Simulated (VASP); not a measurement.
# Cs (P6_3/mmc) in VASP: single point with LDA

Aim: the single point of Cs with LDA.

All numbers are computed with VASP 6.6.1; they aren't measurements. Logs are shortened: lines on timing, memory, paths and dates and some standing lists are left out, and cuts for length are marked.

## Step 1: The cell of the first run

The structure is hexagonal, space group P6_3/mmc (No. 194). The conventional cell has a = 5.566 Å, b = 5.566 Å, c = 9.258 Å, α = 90.00°, β = 90.00°, γ = 120.00°.

This isn't the form of Cs at room conditions, which is bcc.

## Step 2: Single point, LDA

File INCAR:

```
SYSTEM = Cs
ALGO     = Normal         ! electronic algorithm
EDIFF    = 1E-6           ! SCF threshold, eV
ENCUT    = 500            ! plane-wave cutoff, eV
GGA_COMPAT= .FALSE.      
ISIF     = 2              ! what is computed and relaxed
ISMEAR   = -1             ! smearing method
LASPH    = .TRUE.         ! aspherical terms in the spheres
LCHARG   = .FALSE.        ! write CHGCAR
LREAL    = .FALSE.        ! projectors in reciprocal space
LWAVE    = .FALSE.        ! write WAVECAR
NBANDS   = 16             ! bands
NELM     = 120            ! most SCF steps
PREC     = Accurate       ! precision mode
SIGMA    = 0.05           ! smearing width, eV
```

File KPOINTS:

```
k-points
0
G
  5 5 3
  0 0 0
```

File POSCAR:

```
Cs
1.0
    5.5663060500      0.0000000000      0.0000000000
   -2.7831530300      4.8205624500      0.0000000000
    0.0000000000      0.0000000000      9.2584789600
Cs
2
Direct
    0.3333333300      0.6666666700      0.2500000000
    0.6666666700      0.3333333300      0.7500000000
```

Potentials or basis: VASP PAW LDA potentials, release 64 (Cs_sv).

Launch:

```bash
$ cat potpaw_LDA.64/Cs_sv/POTCAR > POTCAR
$ mpirun -np 1 vasp_std > vasp.out
```

OUTCAR:

```text
SYSTEM = Cs
   EDIFF = 1E-6
   ENCUT = 500
   ISIF = 2
   ISMEAR = -1
   LASPH = .TRUE.
   LREAL = .FALSE.
   NELM = 120
   PREC = Accurate

 ion  position               nearest neighbor table
   1  0.333  0.667  0.250-
   2  0.667  0.333  0.750-

  LATTYP: Found a hexagonal cell.
 ALAT       =     5.5663060500
 C/A-ratio  =     1.6633075646

  Lattice vectors:

 A1 = (   5.5663060500,   0.0000000000,   0.0000000000)
 A2 = (  -2.7831530300,   4.8205624500,   0.0000000000)
 A3 = (   0.0000000000,   0.0000000000,   9.2584789600)

Analysis of symmetry for initial positions (statically):
=====================================================================
 Subroutine PRICEL returns:
 Original cell was already a primitive cell.

 Routine SETGRP: Setting up the symmetry group for a
 hexagonal supercell.

 Subroutine GETGRP returns: Found 24 space group operations
 (whereof 12 operations were pure point group operations)
 out of a pool of 24 trial point group operations.

The static configuration has the point symmetry D_3d.
 The point group associated with its full space group is D_6h.

Analysis of symmetry for dynamics (positions and initial velocities):
=====================================================================
 Subroutine PRICEL returns:
 Original cell was already a primitive cell.

 Routine SETGRP: Setting up the symmetry group for a
 hexagonal supercell.

 Subroutine GETGRP returns: Found 24 space group operations
 (whereof 12 operations were pure point group operations)
 out of a pool of 24 trial point group operations.

The dynamic configuration has the point symmetry D_3d.
 The point group associated with its full space group is D_6h.

 Subroutine INISYM returns: Found 24 space group operations
 (whereof 12 operations are pure point group operations),
 and found     1 'primitive' translations

----------------------------------------------------------------------------------------

                                     Primitive cell

  volume of cell :     248.4302

  direct lattice vectors                    reciprocal lattice vectors
     5.566306050  0.000000000  0.000000000     0.179652357  0.103722337  0.000000000
    -2.783153030  4.820562450  0.000000000     0.000000000  0.207444673  0.000000000
     0.000000000  0.000000000  9.258478960     0.000000000  0.000000000  0.108009102

  length of vectors
     5.566306050  5.566306057  9.258478960     0.207444673  0.207444673  0.108009102

  position of ions in fractional coordinates (direct lattice)
     0.333333330  0.666666670  0.250000000
     0.666666670  0.333333330  0.750000000

  ion indices of the primitive-cell ions
   primitive index   ion index
                 1           1
                 2           2

----------------------------------------------------------------------------------------

 KPOINTS: k-points

Automatic generation of k-mesh.
 Grid dimensions read from file:
 generate k-points for:    5    5    3

 Generating k-lattice:

  Cartesian coordinates                     Fractional coordinates (reciprocal lattice)
     0.035930471  0.020744467  0.000000000     0.200000000  0.000000000  0.000000000
     0.000000000  0.041488935  0.000000000     0.000000000  0.200000000  0.000000000
     0.000000000  0.000000000  0.036003034     0.000000000  0.000000000  0.333333333

  Length of vectors
     0.041488935  0.041488935  0.036003034

  Shift w.r.t. Gamma in fractional coordinates (k-lattice)
     0.000000000  0.000000000  0.000000000

 Subroutine IBZKPT returns following result:
 ===========================================

 Found     10 irreducible k-points:

 Following reciprocal coordinates:
            Coordinates               Weight
  0.000000  0.000000  0.000000      1.000000
  0.200000  0.000000  0.000000      6.000000
  0.400000  0.000000  0.000000      6.000000
  0.200000  0.200000  0.000000      6.000000
  0.400000  0.200000  0.000000      6.000000
  0.000000  0.000000  0.333333      2.000000
  0.200000  0.000000  0.333333     12.000000
  0.400000  0.000000  0.333333     12.000000
  0.200000  0.200000  0.333333     12.000000
  0.400000  0.200000  0.333333     12.000000
   k-points           NKPTS =     10   k-points in BZ     NKDIM =     10   number of bands    NBANDS=     16
   number of dos      NEDOS =    301   number of ions     NIONS =      2
   total plane-waves  NPLWV = 123480
   dimension x,y,z NGX =    42 NGY =   42 NGZ =   70
   dimension x,y,z NGXF=    84 NGYF=   84 NGZF=  140
   ions per type =               2
   NGX,Y,Z   is equivalent  to a cutoff of  12.54, 12.54, 12.57 a.u.
   NGXF,Y,Z  is equivalent  to a cutoff of  25.09, 25.09, 25.14 a.u.
 SYSTEM =  Cs
   PREC   = accura    normal or accurate (medium, high low for compatibility)
   ISTART =      0    job   : 0-new  1-cont  2-samecut
   ICHARG =      2    charge: 1-file 2-atom 10-const
   ISPIN  =      1    spin polarized calculation?
   LNONCOLLINEAR =      F non collinear calculations
   LSORBIT =      F    spin-orbit coupling
   LASPH  =      T    aspherical Exc in radial PAW
   ENCUT  =  500.0 eV  36.75 Ry    6.06 a.u.  10.15 10.15 16.88*2*pi/ulx,y,z
   NELM   =    120;   NELMIN=  2; NELMDL= -5     # of ELM steps
   EDIFF  = 0.1E-05   stopping-criterion for ELM
   LREAL  =      F    real-space projection
   EDIFFG = 0.1E-04   stopping-criterion for IOM
   NSW    =      0    number of steps for IOM
   IBRION =     -1    ionic relax: 0-MD 1-quasi-New 2-CG
   NFREE  =      0    steps in history (QN), initial steepest desc. (CG)
   ISIF   =      2    stress and relaxation
   ISYM   =      2    0-nonsym 1-usesym 2-fastsym
   POTIM  = 0.5000    time-step for ionic-motion
   TEBEG  =    0.0;   TEEND  =   0.0 temperature during run
   PSTRESS=    0.0 pullay stress
   NELECT =      18.0000    total number of electrons
   NUPDOWN=      -1.0000    fix difference up-down
   EMIN   =  10.00;   EMAX   =-10.00  energy-range for DOS
   EFERMI =   0.00;   METHOD = LEGACY
   ISMEAR =    -1;   SIGMA  =   0.05  broadening in eV -4-tet -1-fermi 0-gaus
   EFERMI_NEDOS =   21; number of points for ismear=-14 and -15
   IALGO  =     38    algorithm
   IMIX   =      4    mixing-type and parameters
     AMIX     =   0.40;   BMIX     =  1.00
     AMIX_MAG =   1.60;   BMIX_MAG =  1.00
  volume/ion in A,a.u.               =     124.22       838.24
  Fermi-wavevector in a.u.,A,eV,Ry     =   0.682492  1.289723  6.337529  0.465795
  Thomas-Fermi vector in A             =   1.761581
   LORBIT       =      0    0 simple, 1 ext, 2 COOP (PROOUT), +10 PAW based schemes
   GGA     = CA    functional components
   LHFCALC =     F    Hartree Fock is set to
   AEXX    =    0.0000 exact exchange contribution
   IVDW    =     0    specifies the selected vdW correction
   LEPSILON=     F    determine dielectric tensor
   LRPA    =     F    only Hartree local field effects (RPA)
 non-spin polarized calculation
  energy-cutoff  :      500.00
  volume of cell :      248.43
 maximum number of plane-waves:      6332
 NGX is ok and might be reduce to    42

 number of electron      18.0000000 magnetization

 Free energy of the ion-electron system (eV)
  ---------------------------------------------------
  ext. energy  EPLUGINS =         0.00000000
  ---------------------------------------------------
  free energy    TOTEN  =        -1.93866632 eV

  energy without entropy =       -1.92561833  energy(sigma->0) =       -1.93214232

 E-fermi :   0.1752     XC(G=0):  -5.3483

 val. band max:        0.0265389593   @ k =   0.0000   0.0000   0.0000
 cond. band min:       0.2455770254   @ k =   0.2000   0.2000   0.3333
 fundamental gap:      0.2190380661
 Fermi energy:         0.1752434899

 k-point     1 :       0.0000    0.0000    0.0000
  band No.  band energies     occupation
      1     -23.7660      2.00000
      2     -23.7622      2.00000
      3     -10.6156      2.00000
      4     -10.5246      2.00000
      5     -10.5246      2.00000
      6     -10.5145      2.00000
[... 8 lines left out ...]
     15       2.6867      0.00000
     16       2.6867      0.00000

 k-point     2 :       0.2000    0.0000    0.0000
  band No.  band energies     occupation
      1     -23.7647      2.00000
      2     -23.7615      2.00000
      3     -10.6031      2.00000
      4     -10.5545      2.00000
      5     -10.5417      2.00000
      6     -10.5336      2.00000
[... 8 lines left out ...]
     15       2.7347      0.00000
     16       2.7395      0.00000

 k-point     3 :       0.4000    0.0000    0.0000
  band No.  band energies     occupation
      1     -23.7622      2.00000
      2     -23.7605      2.00000
      3     -10.6031      2.00000
      4     -10.5886      2.00000
      5     -10.5767      2.00000
      6     -10.5475      2.00000
[... 8 lines left out ...]
     15       2.4130      0.00000
     16       3.2484      0.00000

 k-point     4 :       0.2000    0.2000    0.0000
  band No.  band energies     occupation
      1     -23.7627      2.00000
      2     -23.7606      2.00000
      3     -10.5830      2.00000
      4     -10.5811      2.00000
      5     -10.5801      2.00000
      6     -10.5475      2.00000
[... 8 lines left out ...]
     15       2.2171      0.00000
     16       3.0550      0.00000

 k-point     5 :       0.4000    0.2000    0.0000
  band No.  band energies     occupation
      1     -23.7612      2.00000
      2     -23.7604      2.00000
      3     -10.6018      2.00000
      4     -10.5871      2.00000
      5     -10.5663      2.00000
      6     -10.5628      2.00000
[... 8 lines left out ...]
     15       2.0673      0.00000
     16       2.7602      0.00000

 k-point     6 :       0.0000    0.0000    0.3333
  band No.  band energies     occupation
      1     -23.7651      2.00000
      2     -23.7631      2.00000
      3     -10.5909      2.00000
      4     -10.5403      2.00000
      5     -10.5213      2.00000
      6     -10.5213      2.00000
[... 8 lines left out ...]
     15       2.5242      0.00000
     16       2.5242      0.00000

 k-point     7 :       0.2000    0.0000    0.3333
  band No.  band energies     occupation
      1     -23.7639      2.00000
      2     -23.7623      2.00000
      3     -10.5878      2.00000
      4     -10.5573      2.00000
      5     -10.5455      2.00000
      6     -10.5294      2.00000
[... 8 lines left out ...]
     15       2.6144      0.00000
     16       2.7352      0.00000

 k-point     8 :       0.4000    0.0000    0.3333
  band No.  band energies     occupation
      1     -23.7618      2.00000
      2     -23.7609      2.00000
      3     -10.6101      2.00000
      4     -10.6010      2.00000
      5     -10.5546      2.00000
      6     -10.5421      2.00000
[... 8 lines left out ...]
     15       2.6060      0.00000
     16       3.1439      0.00000

 k-point     9 :       0.2000    0.2000    0.3333
  band No.  band energies     occupation
      1     -23.7622      2.00000
      2     -23.7612      2.00000
      3     -10.5952      2.00000
      4     -10.5876      2.00000
      5     -10.5551      2.00000
      6     -10.5504      2.00000
[... 8 lines left out ...]
     15       2.2456      0.00000
     16       2.9006      0.00000

 k-point    10 :       0.4000    0.2000    0.3333
  band No.  band energies     occupation
      1     -23.7610      2.00000
      2     -23.7606      2.00000
      3     -10.6064      2.00000
      4     -10.5996      2.00000
      5     -10.5687      2.00000
      6     -10.5568      2.00000
[... 8 lines left out ...]
     15       2.3515      0.00000
     16       2.9331      0.00000

------------------------ aborting loop because EDIFF is reached ----------------------------------------

  FORCE on cell =-STRESS in cart. coord.  units (eV):
  Direction    XX          YY          ZZ          XY          YZ          ZX
  --------------------------------------------------------------------------------------
  -------------------------------------------------------------------------------------
  Total       -0.6521717     -0.6521717     -0.6856581      0.0000000      0.0000000      0.0000000
  in kB       -4.2059887     -4.2059887     -4.4219492      0.0000000      0.0000000      0.0000000
  external PRESSURE =      -4.2779755 kB  Pullay stress =       0.0000000 kB

 VOLUME and BASIS-vectors are now :
 -----------------------------------------------------------------------------
  energy-cutoff  :      500.00
  volume of cell :      248.43
      direct lattice vectors                 reciprocal lattice vectors
     5.566306050  0.000000000  0.000000000     0.179652357  0.103722337  0.000000000
    -2.783153030  4.820562450  0.000000000     0.000000000  0.207444673  0.000000000
     0.000000000  0.000000000  9.258478960     0.000000000  0.000000000  0.108009102

 POSITION                                       TOTAL-FORCE (eV/Angst)
 -----------------------------------------------------------------------------------
     -0.00000      3.21371      2.31462        -0.000000      0.000000      0.000000
      2.78315      1.60685      6.94386         0.000000     -0.000000      0.000000
 -----------------------------------------------------------------------------------
    total drift:                               -0.000005      0.000003     -0.000000

  FREE ENERGIE OF THE ION-ELECTRON SYSTEM (eV)
  ---------------------------------------------------
  free  energy   TOTEN  =        -1.9386663166 eV

  energy  without entropy=       -1.9256183326  energy(sigma->0) =       -1.93214232
```

It took 34 s on 1 thread of Intel Xeon 8481C, shared host; peak memory 0.26 GiB.

What came out:

* Free energy: -1.9387 eV
* Pressure: -0.4 GPa
* Band gap on the k mesh: zero (bands 9 and 10 overlap by 1.02 eV)

Caveat: spin-orbit coupling is left out, which moves the levels of the heavy elements.

The gap in the log of VASP goes by the Fermi energy; the results here count the filled bands.